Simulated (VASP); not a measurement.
# Si (P6_3/mmc) in VASP: relaxation of the atoms with PBEsol

Aim: the relaxation of the atoms of Si with PBEsol.

All numbers are computed with VASP 6.6.1; they aren't measurements. Logs are shortened: lines on timing, memory, paths and dates and some standing lists are left out, and cuts for length are marked.

**1. The cell of the first run**

Symmetry: P6_3/mmc, No. 194, hexagonal system. The conventional cell has a = 3.767 Å, b = 3.767 Å, c = 6.382 Å, α = 90.00°, β = 90.00°, γ = 120.00°. Within 3.1 Å of Si (site symmetry 3m) lie 4 Si at 2.32 to 2.39 Å.

This isn't the form of Si at room conditions, which is diamond.

**2. Relaxation of the atoms, PBEsol (strained cell)**

File INCAR:

```
  PREC = Accurate
  ENCUT = 450
  EDIFF = 1E-7
  ISMEAR = 0
  SIGMA = 0.01
  LREAL = F
  LASPH = T
  NELM = 120
  ALGO = Normal
  ISIF = 2
  LWAVE = F
  LCHARG = F
  GGA = PS
  IBRION = 2
  NSW = 60
  EDIFFG = -0.002
  GGA_COMPAT = F
  NELMIN = 4
```

File KPOINTS:

```
regular mesh
0
Gamma
  9 9 6
```

File POSCAR:

```
Si
1.0
    3.7673686418      0.0000000000      0.0000000000
   -1.8836843209      3.2626369492      0.0000000000
    0.0000000000      0.0000000000      6.3816734085
Si
4
Direct
    0.3333333333      0.6666666667      0.0000086266
    0.6666666667      0.3333333333      0.5000086266
    0.3333333333      0.6666666667      0.3739913734
    0.6666666667      0.3333333333      0.8739913734
```

Potentials or basis: VASP PAW PBE potentials, release 64 (Si).

On the command line:

```console
> cat potpaw_PBE.64/Si/POTCAR > POTCAR
> mpirun -np 1 vasp_std > vasp.out
```

OUTCAR:

```text
PREC = Accurate
   ENCUT = 450
   EDIFF = 1E-7
   ISMEAR = 0
   LREAL = F
   LASPH = T
   NELM = 120
   ISIF = 2
   GGA = PS
   IBRION = 2
   NSW = 60
   EDIFFG = -0.002
   NELMIN = 4

 ion  position               nearest neighbor table
   1  0.333  0.667  0.000-   4 2.32   4 2.32   4 2.32   3 2.39
   2  0.667  0.333  0.500-   3 2.32   3 2.32   3 2.32   4 2.39
   3  0.333  0.667  0.374-   2 2.32   2 2.32   2 2.32   1 2.39
   4  0.667  0.333  0.874-   1 2.32   1 2.32   1 2.32   2 2.39

  LATTYP: Found a hexagonal cell.
 ALAT       =     3.7673686418
 C/A-ratio  =     1.6939338874

  Lattice vectors:

 A1 = (   3.7673686418,   0.0000000000,   0.0000000000)
 A2 = (  -1.8836843209,   3.2626369492,   0.0000000000)
 A3 = (   0.0000000000,   0.0000000000,   6.3816734085)

Analysis of symmetry for initial positions (statically):
=====================================================================
 Subroutine PRICEL returns:
 Original cell was already a primitive cell.

 Routine SETGRP: Setting up the symmetry group for a
 hexagonal supercell.

 Subroutine GETGRP returns: Found 24 space group operations
 (whereof  6 operations were pure point group operations)
 out of a pool of 24 trial point group operations.

The static configuration has the point symmetry C_3v.
 The point group associated with its full space group is D_6h.

Analysis of symmetry for dynamics (positions and initial velocities):
=====================================================================
 Subroutine PRICEL returns:
 Original cell was already a primitive cell.

 Routine SETGRP: Setting up the symmetry group for a
 hexagonal supercell.

 Subroutine GETGRP returns: Found 24 space group operations
 (whereof  6 operations were pure point group operations)
 out of a pool of 24 trial point group operations.

The dynamic configuration has the point symmetry C_3v.
 The point group associated with its full space group is D_6h.

 Subroutine INISYM returns: Found 24 space group operations
 (whereof  6 operations are pure point group operations),
 and found     1 'primitive' translations

----------------------------------------------------------------------------------------

                                     Primitive cell

  volume of cell :      78.4407

  direct lattice vectors                    reciprocal lattice vectors
     3.767368642  0.000000000  0.000000000     0.265437257  0.153250272  0.000000000
    -1.883684321  3.262636949  0.000000000     0.000000000  0.306500544  0.000000000
     0.000000000  0.000000000  6.381673409     0.000000000  0.000000000  0.156698711

  length of vectors
     3.767368642  3.767368642  6.381673409     0.306500544  0.306500544  0.156698711

  position of ions in fractional coordinates (direct lattice)
     0.333333333  0.666666667  0.000008627
     0.666666667  0.333333333  0.500008627
     0.333333333  0.666666667  0.373991373
     0.666666667  0.333333333  0.873991373

  ion indices of the primitive-cell ions
   primitive index   ion index
                 1           1
                 2           2
                 3           3
                 4           4

----------------------------------------------------------------------------------------

 KPOINTS: regular mesh

Automatic generation of k-mesh.
 Grid dimensions read from file:
 generate k-points for:    9    9    6

 Generating k-lattice:

  Cartesian coordinates                     Fractional coordinates (reciprocal lattice)
     0.029493029  0.017027808  0.000000000     0.111111111  0.000000000  0.000000000
     0.000000000  0.034055616  0.000000000     0.000000000  0.111111111  0.000000000
     0.000000000  0.000000000  0.026116452     0.000000000  0.000000000  0.166666667

  Length of vectors
     0.034055616  0.034055616  0.026116452

  Shift w.r.t. Gamma in fractional coordinates (k-lattice)
     0.000000000  0.000000000  0.000000000

 Subroutine IBZKPT returns following result:
 ===========================================

 Found     48 irreducible k-points:

 Following reciprocal coordinates:
            Coordinates               Weight
  0.000000  0.000000  0.000000      1.000000
  0.111111  0.000000  0.000000      6.000000
  0.222222  0.000000  0.000000      6.000000
  0.333333  0.000000  0.000000      6.000000
  0.444444  0.000000  0.000000      6.000000
  0.111111  0.111111  0.000000      6.000000
[... 16 lines left out ...]
  0.333333  0.222222  0.166667     24.000000
  0.333333  0.333333  0.166667      4.000000
 [... further k-points ...]
   k-points           NKPTS =     48   k-points in BZ     NKDIM =     48   number of bands    NBANDS=     12
   number of dos      NEDOS =    301   number of ions     NIONS =      4
   total plane-waves  NPLWV =  37632
   dimension x,y,z NGX =    28 NGY =   28 NGZ =   48
   dimension x,y,z NGXF=    56 NGYF=   56 NGZF=   96
   ions per type =               4
   NGX,Y,Z   is equivalent  to a cutoff of  12.36, 12.36, 12.50 a.u.
   NGXF,Y,Z  is equivalent  to a cutoff of  24.71, 24.71, 25.01 a.u.
 SYSTEM =  unknown system
   PREC   = accura    normal or accurate (medium, high low for compatibility)
   ISTART =      0    job   : 0-new  1-cont  2-samecut
   ICHARG =      2    charge: 1-file 2-atom 10-const
   ISPIN  =      1    spin polarized calculation?
   LNONCOLLINEAR =      F non collinear calculations
   LSORBIT =      F    spin-orbit coupling
   LASPH  =      T    aspherical Exc in radial PAW
   ENCUT  =  450.0 eV  33.07 Ry    5.75 a.u.   6.52  6.52 11.04*2*pi/ulx,y,z
   NELM   =    120;   NELMIN=  4; NELMDL= -5     # of ELM steps
   EDIFF  = 0.1E-06   stopping-criterion for ELM
   LREAL  =      F    real-space projection
   EDIFFG = -.2E-02   stopping-criterion for IOM
   NSW    =     60    number of steps for IOM
   IBRION =      2    ionic relax: 0-MD 1-quasi-New 2-CG
   NFREE  =      1    steps in history (QN), initial steepest desc. (CG)
   ISIF   =      2    stress and relaxation
   ISYM   =      2    0-nonsym 1-usesym 2-fastsym
   POTIM  = 0.5000    time-step for ionic-motion
   TEBEG  =    0.0;   TEEND  =   0.0 temperature during run
   PSTRESS=    0.0 pullay stress
   NELECT =      16.0000    total number of electrons
   NUPDOWN=      -1.0000    fix difference up-down
   EMIN   =  10.00;   EMAX   =-10.00  energy-range for DOS
   EFERMI =   0.00;   METHOD = LEGACY
   ISMEAR =     0;   SIGMA  =   0.01  broadening in eV -4-tet -1-fermi 0-gaus
   EFERMI_NEDOS =   21; number of points for ismear=-14 and -15
   IALGO  =     38    algorithm
   IMIX   =      4    mixing-type and parameters
     AMIX     =   0.40;   BMIX     =  1.00
     AMIX_MAG =   1.60;   BMIX_MAG =  1.00
  volume/ion in A,a.u.               =      19.61       132.34
  Fermi-wavevector in a.u.,A,eV,Ry     =   0.963683  1.821097 12.635534  0.928686
  Thomas-Fermi vector in A             =   2.093250
   LORBIT       =      0    0 simple, 1 ext, 2 COOP (PROOUT), +10 PAW based schemes
   GGA     = PS    functional components
   LHFCALC =     F    Hartree Fock is set to
   AEXX    =    0.0000 exact exchange contribution
   IVDW    =     0    specifies the selected vdW correction
   LEPSILON=     F    determine dielectric tensor
   LRPA    =     F    only Hartree local field effects (RPA)
 conjugate gradient relaxation of ions
 non-spin polarized calculation
 Gauss-broadening in eV      SIGMA  =   0.01
  energy-cutoff  :      450.00
  volume of cell :       78.44
 maximum number of plane-waves:      1738
 NGX is ok and might be reduce to    28

--------------------------------------- Ionic step        1  -------------------------------------------

 number of electron      16.0000000 magnetization

 Free energy of the ion-electron system (eV)
  ---------------------------------------------------
  ext. energy  EPLUGINS =         0.00000000
  ---------------------------------------------------
  free energy    TOTEN  =       -22.91300902 eV

  energy without entropy =      -22.91300902  energy(sigma->0) =      -22.91300902

------------------------ aborting loop because EDIFF is reached ----------------------------------------

  FORCE on cell =-STRESS in cart. coord.  units (eV):
  Direction    XX          YY          ZZ          XY          YZ          ZX
  --------------------------------------------------------------------------------------
  -------------------------------------------------------------------------------------
  Total        2.0163449      2.0163449     -0.7014449      0.0000000     -0.0000000      0.0000000
  in kB       41.1845147     41.1845147    -14.3272459      0.0000000     -0.0000000      0.0000000
  external PRESSURE =      22.6805945 kB  Pullay stress =       0.0000000 kB
[... 61 lines left out ...]
  energy  without entropy=      -22.9186532074  energy(sigma->0) =      -22.91865321

--------------------------------------- Ionic step        3  -------------------------------------------

 number of electron      16.0000000 magnetization

 Free energy of the ion-electron system (eV)
  ---------------------------------------------------
  ext. energy  EPLUGINS =         0.00000000
  ---------------------------------------------------
  free energy    TOTEN  =       -22.91907069 eV

  energy without entropy =      -22.91907069  energy(sigma->0) =      -22.91907069

 E-fermi :   6.3849     XC(G=0):  -9.6312

 val. band max:        6.3404482598   @ k =   0.0000   0.0000   0.0000
 cond. band min:       6.6842515806   @ k =   0.4444   0.0000   0.0000
 fundamental gap:      0.3438033208
 Fermi energy:         6.3848710055

 k-point     1 :       0.0000    0.0000    0.0000
  band No.  band energies     occupation
      1      -6.1448      2.00000
      2      -3.9035      2.00000
      3      -1.1836      2.00000
      4       4.8651      2.00000
      5       4.8651      2.00000
      6       5.7336      2.00000
      7       6.3404      2.00000
      8       6.3404      2.00000
      9       7.5918      0.00000
     10       8.2209      0.00000
     11       8.3258      0.00000
     12       8.3258      0.00000
[... 331 lines left out ...]
 k-point    24 :       0.3333    0.3333    0.1667
  band No.  band energies     occupation
      1      -2.7715      2.00000
      2      -2.7715      2.00000
      3      -0.6408      2.00000
      4      -0.6408      2.00000
      5       0.9796      2.00000
      6       2.5209      2.00000
      7       2.9048      2.00000
      8       2.9048      2.00000
      9       7.1939      0.00000
     10       9.7633      0.00000
     11       9.7633      0.00000
     12      11.7064      0.00000

 [... further k-points ...]

------------------------ aborting loop because EDIFF is reached ----------------------------------------

  FORCE on cell =-STRESS in cart. coord.  units (eV):
  Direction    XX          YY          ZZ          XY          YZ          ZX
  --------------------------------------------------------------------------------------
  -------------------------------------------------------------------------------------
  Total        1.7233865      1.7233865     -0.2974376      0.0000000      0.0000000      0.0000000
  in kB       35.2007422     35.2007422     -6.0752610      0.0000000      0.0000000      0.0000000
  external PRESSURE =      21.4420745 kB  Pullay stress =       0.0000000 kB
[... 19 lines left out ...]
  FREE ENERGIE OF THE ION-ELECTRON SYSTEM (eV)
  ---------------------------------------------------
  free  energy   TOTEN  =       -22.9190706928 eV

  energy  without entropy=      -22.9190706928  energy(sigma->0) =      -22.91907069

 reached required accuracy - stopping structural energy minimisation
```

It took 2.3 min on 1 thread of AMD EPYC 7R43 (Zen 3), shared host; peak memory 0.15 GiB.

What came out:

* Free energy: -22.9191 eV
* Energy gained by relaxing: 1.5 meV/atom
* Ionic steps: 3
* Pressure after relaxing: 2.1 GPa
* Band gap on the k mesh: 0.34 eV (least direct gap 1.25 eV)

The path:
```tsv
step	energy change (eV)	largest force (eV/Å)	pressure (GPa)
1	0.0000	0.2798	2.27
2	-0.0056	0.0753	2.12
3	-0.0061	0.0001	2.14
```

Final structure:
```cif
data_structure
_symmetry_space_group_name_H-M 'P 1'
_symmetry_Int_Tables_number 1
_cell_length_a 3.7674
_cell_length_b 3.7674
_cell_length_c 6.3817
_cell_angle_alpha 90.000
_cell_angle_beta 90.000
_cell_angle_gamma 120.000
_cell_volume 78.44
loop_
_atom_site_label
_atom_site_type_symbol
_atom_site_fract_x
_atom_site_fract_y
_atom_site_fract_z
_atom_site_occupancy
Si1 Si 0.33333 0.66667 0.00169 1
Si2 Si 0.66667 0.33333 0.50169 1
Si3 Si 0.33333 0.66667 0.37231 1
Si4 Si 0.66667 0.33333 0.87231 1
```

Caveat: the cell differs from its parent crystal (strained cell); the PAW data sets were made with another functional, which shifts forces and pressure a little. A k mesh can miss the band edges.
